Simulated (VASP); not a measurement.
# Al3InN4 (P3m1) in VASP: a series of runs

Runs on Al3InN4. Level: PBEsol. Tasks: single point.

Everything below comes from runs of VASP 6.6.1. Logs are shortened: lines on timing, memory, paths and dates and some standing lists are left out, and cuts for length are marked.

## (1) The cell of the first run

The structure is trigonal, space group P3m1 (No. 156). Conventional cell: a = 3.537 Å, b = 3.537 Å, c = 8.773 Å, α = 90.00°, β = 90.00°, γ = 120.00°. Al (site symmetry 3m) has 4 N at 1.89 to 2.05 Å within 2.5 Å. Al (site symmetry 3m) has 5 N at 2.04 to 2.08 Å within 2.7 Å. Al (site symmetry 3m) has 5 N at 1.90 to 2.09 Å within 2.5 Å. N (site symmetry 3m) has 4 Al at 2.05 to 2.09 Å and 1 In at 2.34 Å within 2.7 Å. Within 2.5 Å of N (site symmetry 3m) lie 4 Al at 1.90 to 2.04 Å and 1 In at 2.44 Å. N (site symmetry 3m) has 5 Al at 1.89 to 2.08 Å within 2.5 Å. Within 2.8 Å of N (site symmetry 3m) lie 2 Al at 2.04 to 2.75 Å and 3 In at 2.06 Å. In (site symmetry 3m) has 5 N at 2.06 to 2.44 Å within 2.7 Å.

## (2) Single point, PBEsol

Input file INCAR:

```
  PREC = Accurate
  ENCUT = 520
  EDIFF = 1E-6
  ISMEAR = -1
  SIGMA = 0.05
  LREAL = False
  LASPH = True
  NELM = 120
  ALGO = Normal
  ISIF = 2
  LWAVE = False
  LCHARG = True
  GGA = PS
  LELF = True
  LVHAR = True
  NBANDS = 31
  GGA_COMPAT = False
```

Input file KPOINTS:

```
regular mesh
0
Gamma
  6 6 2
```

Input file POSCAR:

```
Al3InN4
1.0
    3.5369287890      0.0000002887      0.0000000000
   -1.7684646445      3.0630700384      0.0000000000
    0.0000000000      0.0000000000      8.7729145074
Al N In
3 4 1
Direct
    0.6666670000      0.3333330000      0.2184870000
    0.6666670000      0.3333330000      0.6717190000
    0.3333330000      0.6666670000      0.4423000000
    0.3333330000      0.6666670000      0.2039020000
    0.3333330000      0.6666670000      0.6593070000
    0.6666670000      0.3333330000      0.4344050000
    0.6666670000      0.3333330000      0.9044620000
    0.3333330000      0.6666670000      0.9370420000
```

Potentials or basis: VASP PAW PBE potentials, release 64 (Al, N, In_d).

The run is started by

```
$ cat potpaw_PBE.64/Al/POTCAR potpaw_PBE.64/N/POTCAR potpaw_PBE.64/In_d/POTCAR > POTCAR
$ mpirun -np 1 vasp_std > vasp.out
```

OUTCAR:

```text
PREC = Accurate
   ENCUT = 520
   EDIFF = 1E-6
   ISMEAR = -1
   LREAL = False
   LASPH = True
   NELM = 120
   ISIF = 2
   GGA = PS

 ion  position               nearest neighbor table
   1  0.667  0.333  0.218-   6 1.89   4 2.05   4 2.05   4 2.05   3 2.83   3 2.83   3 2.83   8 3.20
                             8 3.20   8 3.20
   2  0.667  0.333  0.672-   7 2.04   5 2.04   5 2.04   5 2.04   6 2.08   3 2.87   3 2.87   3 2.87
                             8 3.10   8 3.10   8 3.10
   3  0.333  0.667  0.442-   5 1.90   6 2.04   6 2.04   6 2.04   4 2.09   1 2.83   1 2.83   1 2.83
                             2 2.87   2 2.87   2 2.87
   4  0.333  0.667  0.204-   1 2.05   1 2.05   1 2.05   3 2.09   8 2.34
   5  0.333  0.667  0.659-   3 1.90   2 2.04   2 2.04   2 2.04   8 2.44
   6  0.667  0.333  0.434-   1 1.89   3 2.04   3 2.04   3 2.04   2 2.08
   7  0.667  0.333  0.904-   2 2.04   8 2.06   8 2.06   8 2.06
   8  0.333  0.667  0.937-   7 2.06   7 2.06   7 2.06   4 2.34   5 2.44   2 3.10   2 3.10   2 3.10
                             1 3.20   1 3.20   1 3.20

  LATTYP: Found a hexagonal cell.
 ALAT       =     3.5369287890
 C/A-ratio  =     2.4803763465

  Lattice vectors:

 A1 = (   3.5369287890,   0.0000002887,   0.0000000000)
 A2 = (  -1.7684646445,   3.0630700384,   0.0000000000)
 A3 = (   0.0000000000,   0.0000000000,   8.7729145074)

Analysis of symmetry for initial positions (statically):
=====================================================================
 Subroutine PRICEL returns:
 Original cell was already a primitive cell.

 Routine SETGRP: Setting up the symmetry group for a
 hexagonal supercell.

 Subroutine GETGRP returns: Found  6 space group operations
 (whereof  6 operations were pure point group operations)
 out of a pool of 24 trial point group operations.

The static configuration has the point symmetry C_3v.

Analysis of symmetry for dynamics (positions and initial velocities):
=====================================================================
 Subroutine PRICEL returns:
 Original cell was already a primitive cell.

 Routine SETGRP: Setting up the symmetry group for a
 hexagonal supercell.

 Subroutine GETGRP returns: Found  6 space group operations
 (whereof  6 operations were pure point group operations)
 out of a pool of 24 trial point group operations.

The dynamic configuration has the point symmetry C_3v.

 Subroutine INISYM returns: Found  6 space group operations
 (whereof  6 operations are pure point group operations),
 and found     1 'primitive' translations

----------------------------------------------------------------------------------------

                                     Primitive cell

  volume of cell :      95.0445

  direct lattice vectors                    reciprocal lattice vectors
     3.536928789  0.000000289  0.000000000     0.282731153  0.163234938  0.000000000
    -1.768464645  3.063070038  0.000000000    -0.000000027  0.326469829  0.000000000
     0.000000000  0.000000000  8.772914507     0.000000000  0.000000000  0.113987204

  length of vectors
     3.536928789  3.536928789  8.772914507     0.326469829  0.326469829  0.113987204

  position of ions in fractional coordinates (direct lattice)
     0.666667000  0.333333000  0.218487000
     0.666667000  0.333333000  0.671719000
     0.333333000  0.666667000  0.442300000
     0.333333000  0.666667000  0.203902000
     0.333333000  0.666667000  0.659307000
     0.666667000  0.333333000  0.434405000
     0.666667000  0.333333000  0.904462000
     0.333333000  0.666667000  0.937042000

  ion indices of the primitive-cell ions
   primitive index   ion index
                 1           1
                 2           2
                 3           3
                 4           4
                 5           5
                 6           6
                 7           7
                 8           8

----------------------------------------------------------------------------------------

 KPOINTS: regular mesh

Automatic generation of k-mesh.
 Grid dimensions read from file:
 generate k-points for:    6    6    2

 Generating k-lattice:

  Cartesian coordinates                     Fractional coordinates (reciprocal lattice)
     0.047121859  0.027205823  0.000000000     0.166666667 -0.000000000  0.000000000
    -0.000000004  0.054411638  0.000000000     0.000000000  0.166666667  0.000000000
     0.000000000  0.000000000  0.056993602     0.000000000  0.000000000  0.500000000

  Length of vectors
     0.054411638  0.054411638  0.056993602

  Shift w.r.t. Gamma in fractional coordinates (k-lattice)
     0.000000000  0.000000000  0.000000000

 Subroutine IBZKPT returns following result:
 ===========================================

 Found     14 irreducible k-points:

 Following reciprocal coordinates:
            Coordinates               Weight
  0.000000  0.000000  0.000000      1.000000
  0.166667 -0.000000  0.000000      6.000000
  0.333333  0.000000  0.000000      6.000000
  0.500000  0.000000  0.000000      3.000000
  0.166667  0.166667  0.000000      6.000000
  0.333333  0.166667  0.000000     12.000000
  0.333333  0.333333  0.000000      2.000000
  0.000000  0.000000  0.500000      1.000000
  0.166667 -0.000000  0.500000      6.000000
  0.333333  0.000000  0.500000      6.000000
  0.500000  0.000000  0.500000      3.000000
  0.166667  0.166667  0.500000      6.000000
  0.333333  0.166667  0.500000     12.000000
  0.333333  0.333333  0.500000      2.000000
   k-points           NKPTS =     14   k-points in BZ     NKDIM =     14   number of bands    NBANDS=     31
   number of dos      NEDOS =    301   number of ions     NIONS =      8
   total plane-waves  NPLWV =  54880
   dimension x,y,z NGX =    28 NGY =   28 NGZ =   70
   dimension x,y,z NGXF=    56 NGYF=   56 NGZF=  140
   ions per type =               3   4   1
   NGX,Y,Z   is equivalent  to a cutoff of  13.16, 13.16, 13.26 a.u.
   NGXF,Y,Z  is equivalent  to a cutoff of  26.32, 26.32, 26.53 a.u.
 SYSTEM =  unknown system
   PREC   = accura    normal or accurate (medium, high low for compatibility)
   ISTART =      0    job   : 0-new  1-cont  2-samecut
   ICHARG =      2    charge: 1-file 2-atom 10-const
   ISPIN  =      1    spin polarized calculation?
   LNONCOLLINEAR =      F non collinear calculations
   LSORBIT =      F    spin-orbit coupling
   LASPH  =      T    aspherical Exc in radial PAW
   ENCUT  =  520.0 eV  38.22 Ry    6.18 a.u.   6.58  6.58 16.31*2*pi/ulx,y,z
   NELM   =    120;   NELMIN=  2; NELMDL= -5     # of ELM steps
   EDIFF  = 0.1E-05   stopping-criterion for ELM
   LREAL  =      F    real-space projection
   EDIFFG = 0.1E-04   stopping-criterion for IOM
   NSW    =      0    number of steps for IOM
   IBRION =     -1    ionic relax: 0-MD 1-quasi-New 2-CG
   NFREE  =      0    steps in history (QN), initial steepest desc. (CG)
   ISIF   =      2    stress and relaxation
   ISYM   =      2    0-nonsym 1-usesym 2-fastsym
   POTIM  = 0.5000    time-step for ionic-motion
   TEBEG  =    0.0;   TEEND  =   0.0 temperature during run
   PSTRESS=    0.0 pullay stress
   NELECT =      42.0000    total number of electrons
   NUPDOWN=      -1.0000    fix difference up-down
   EMIN   =  10.00;   EMAX   =-10.00  energy-range for DOS
   EFERMI =   0.00;   METHOD = LEGACY
   ISMEAR =    -1;   SIGMA  =   0.05  broadening in eV -4-tet -1-fermi 0-gaus
   EFERMI_NEDOS =   21; number of points for ismear=-14 and -15
   IALGO  =     38    algorithm
   IMIX   =      4    mixing-type and parameters
     AMIX     =   0.40;   BMIX     =  1.00
     AMIX_MAG =   1.60;   BMIX_MAG =  1.00
  volume/ion in A,a.u.               =      11.88        80.17
  Fermi-wavevector in a.u.,A,eV,Ry     =   1.246950  2.356393 21.155469  1.554883
  Thomas-Fermi vector in A             =   2.381104
   LORBIT       =      0    0 simple, 1 ext, 2 COOP (PROOUT), +10 PAW based schemes
   GGA     = PS    functional components
   LHFCALC =     F    Hartree Fock is set to
   AEXX    =    0.0000 exact exchange contribution
   IVDW    =     0    specifies the selected vdW correction
   LEPSILON=     F    determine dielectric tensor
   LRPA    =     F    only Hartree local field effects (RPA)
 non-spin polarized calculation
  energy-cutoff  :      520.00
  volume of cell :       95.04
 maximum number of plane-waves:      2589
 NGX is ok and might be reduce to    28
   NGX = 13   NGY = 13   NGZ = 33

 number of electron      42.0000004 magnetization

 Free energy of the ion-electron system (eV)
  ---------------------------------------------------
  ext. energy  EPLUGINS =         0.00000000
  ---------------------------------------------------
  free energy    TOTEN  =       -56.35002593 eV

  energy without entropy =      -56.35002593  energy(sigma->0) =      -56.35002593

 E-fermi :   7.5613     XC(G=0): -11.0097

 val. band max:        6.6742231213   @ k =   0.3333   0.3333   0.0000
 cond. band min:       8.4096380027   @ k =   0.0000   0.0000   0.0000
 fundamental gap:      1.7354148814
 Fermi energy:         7.5613020327

 k-point     1 :       0.0000    0.0000    0.0000
  band No.  band energies     occupation
      1      -8.9637      2.00000
      2      -8.4444      2.00000
      3      -7.4343      2.00000
      4      -6.6807      2.00000
      5      -6.6330      2.00000
      6      -6.6330      2.00000
[... 23 lines left out ...]
     30      14.6420      0.00000
     31      15.3220      0.00000

 k-point     2 :       0.1667   -0.0000    0.0000
  band No.  band energies     occupation
      1      -8.7322      2.00000
      2      -8.3506      2.00000
      3      -7.2703      2.00000
      4      -6.7285      2.00000
      5      -6.5409      2.00000
      6      -6.4085      2.00000
[... 400 lines left out ...]
 k-point    14 :       0.3333    0.3333    0.5000
  band No.  band energies     occupation
      1      -8.2420      2.00000
      2      -7.2836      2.00000
      3      -6.9826      2.00000
      4      -6.5321      2.00000
      5      -6.3374      2.00000
      6      -6.3345      2.00000
[... 23 lines left out ...]
     30      15.7556      0.00000
     31      15.8205      0.00000

------------------------ aborting loop because EDIFF is reached ----------------------------------------

  FORCE on cell =-STRESS in cart. coord.  units (eV):
  Direction    XX          YY          ZZ          XY          YZ          ZX
  --------------------------------------------------------------------------------------
  -------------------------------------------------------------------------------------
  Total       -7.1791038     -7.1791038      0.0690508     -0.0000000      0.0000000     -0.0000000
  in kB     -121.0190261   -121.0190261      1.1639970     -0.0000000      0.0000000     -0.0000000
  external PRESSURE =     -80.2913517 kB  Pullay stress =       0.0000000 kB

 VOLUME and BASIS-vectors are now :
 -----------------------------------------------------------------------------
  energy-cutoff  :      520.00
  volume of cell :       95.04
      direct lattice vectors                 reciprocal lattice vectors
     3.536928789  0.000000289  0.000000000     0.282731153  0.163234938  0.000000000
    -1.768464645  3.063070038  0.000000000    -0.000000027  0.326469829  0.000000000
     0.000000000  0.000000000  8.772914507     0.000000000  0.000000000  0.113987204

 POSITION                                       TOTAL-FORCE (eV/Angst)
 -----------------------------------------------------------------------------------
      1.76847      1.02102      1.91677         0.000000     -0.000000     -0.016264
      1.76847      1.02102      5.89293         0.000000     -0.000000      0.001236
     -0.00000      2.04205      3.88026         0.000000     -0.000000     -0.016744
     -0.00000      2.04205      1.78881        -0.000000     -0.000000      0.007914
     -0.00000      2.04205      5.78404        -0.000000      0.000000      0.004247
      1.76847      1.02102      3.81100         0.000000     -0.000000      0.015897
      1.76847      1.02102      7.93477        -0.000000      0.000000      0.010903
     -0.00000      2.04205      8.22059        -0.000000     -0.000000     -0.007190
 -----------------------------------------------------------------------------------
    total drift:                                0.000915     -0.000528      0.000334

  FREE ENERGIE OF THE ION-ELECTRON SYSTEM (eV)
  ---------------------------------------------------
  free  energy   TOTEN  =       -56.3500259281 eV

  energy  without entropy=      -56.3500259259  energy(sigma->0) =      -56.35002593
```

Wall time 60 s (1 thread of Intel Xeon 8481C, shared host); peak memory 0.23 GiB.

What came out:

| Property | Result |
| --- | --- |
| Free energy | -56.3500 eV |
| Pressure | -8.0 GPa |
| Largest force | 0.017 eV/Å |
| Band gap on the k mesh | 1.74 eV (least direct gap 2.03 eV) |

Forces on the atoms (eV/Å):
```
Al   0.000  0.000 -0.016
Al   0.000  0.000  0.001
Al   0.000  0.000 -0.017
N    0.000  0.000  0.008
N    0.000  0.000  0.004
N    0.000  0.000  0.016
N    0.000  0.000  0.011
In   0.000  0.000 -0.007
```

Caveat: the stress differs along the axes, from -12 to 0 GPa; the PAW data sets were made with another functional, which shifts forces and pressure a little; spin-orbit coupling is left out, which moves the levels of the heavy elements.

## (3) Single point, PBEsol

This run uses another cell than the first one, of 12.92 Å³/atom.

Input file INCAR:

```
PREC = Accurate
ENCUT = 520
EDIFF = 1E-6
ISMEAR = -1
SIGMA = 0.05
LREAL = F
LASPH = T
NELM = 120
ALGO = Normal
ISIF = 2
LWAVE = F
LCHARG = F
GGA = PS
NBANDS = 31
GGA_COMPAT = F
```

KPOINTS is that of step 2.

Input file POSCAR:

```
Al3InN4
1.0
    3.5369290000      0.0000000000      0.0000000000
   -1.7684650000      3.0630700000      0.0000000000
    0.0000000000      0.0000000000      9.5438230000
Al N In
3 4 1
Direct
    0.6666670000      0.3333330000      0.2330720000
    0.6666670000      0.3333330000      0.7020290000
    0.3333330000      0.6666670000      0.4675500000
    0.3333330000      0.6666670000      0.1777350000
    0.3333330000      0.6666670000      0.6466930000
    0.6666670000      0.3333330000      0.4122140000
    0.6666670000      0.3333330000      0.8811710000
    0.3333330000      0.6666670000      0.9511600000
```

Potentials or basis: VASP PAW PBE potentials, release 64 (Al, N, In_d).

The run is started by

```
$ cat potpaw_PBE.64/Al/POTCAR potpaw_PBE.64/N/POTCAR potpaw_PBE.64/In_d/POTCAR > POTCAR
$ mpirun -np 1 vasp_std > vasp.out
```

Wall time 49 s (1 thread of Intel Xeon (Emerald Rapids), shared host); peak memory 0.24 GiB.

It converged, with:

* Free energy: -55.2760 eV
* Pressure: -7.7 GPa
* Largest force: 4.048 eV/Å
* Band gap on the k mesh: 1.86 eV (least direct gap 1.93 eV)

Forces in eV/Å, atoms in the order of the input:
```
Al   0.000  0.000 -3.652
Al   0.000  0.000 -4.048
Al   0.000  0.000 -3.857
N    0.000  0.000  0.532
N    0.000  0.000  3.668
N    0.000  0.000  3.873
N    0.000  0.000  3.168
In   0.000  0.000  0.316
```

Stress tensor (GPa, compression positive):
```
-24.65   0.00   0.00
  0.00 -24.65   0.00
  0.00   0.00  26.20
```

Levels at points of the mesh, in eV from the valence-band top:
```
           k point  band 17  band 18  band 19  band 20  band 21  band 22  band 23  band 24  band 25  band 26
(0.00, 0.00, 0.00)    -0.60    -0.60    -0.09    -0.09    -0.07     1.86     3.48     4.22     4.42     7.99
(0.50, 0.00, 0.00)    -1.75    -1.45    -1.07    -0.52    -0.36     4.20     4.37     4.78     5.76     6.13
(0.00, 0.00, 0.50)    -0.90    -0.37    -0.37    -0.18    -0.18     2.63     3.13     4.13     4.21     7.97
(0.50, 0.00, 0.50)    -1.91    -1.00    -0.90    -0.63    -0.46     4.16     4.46     4.64     4.94     6.97
```

Caveat: the stress differs along the axes, from -25 to 26 GPa; the PAW data sets were made with another functional, which shifts forces and pressure a little; spin-orbit coupling is left out, which moves the levels of the heavy elements. A k mesh can miss the band edges.
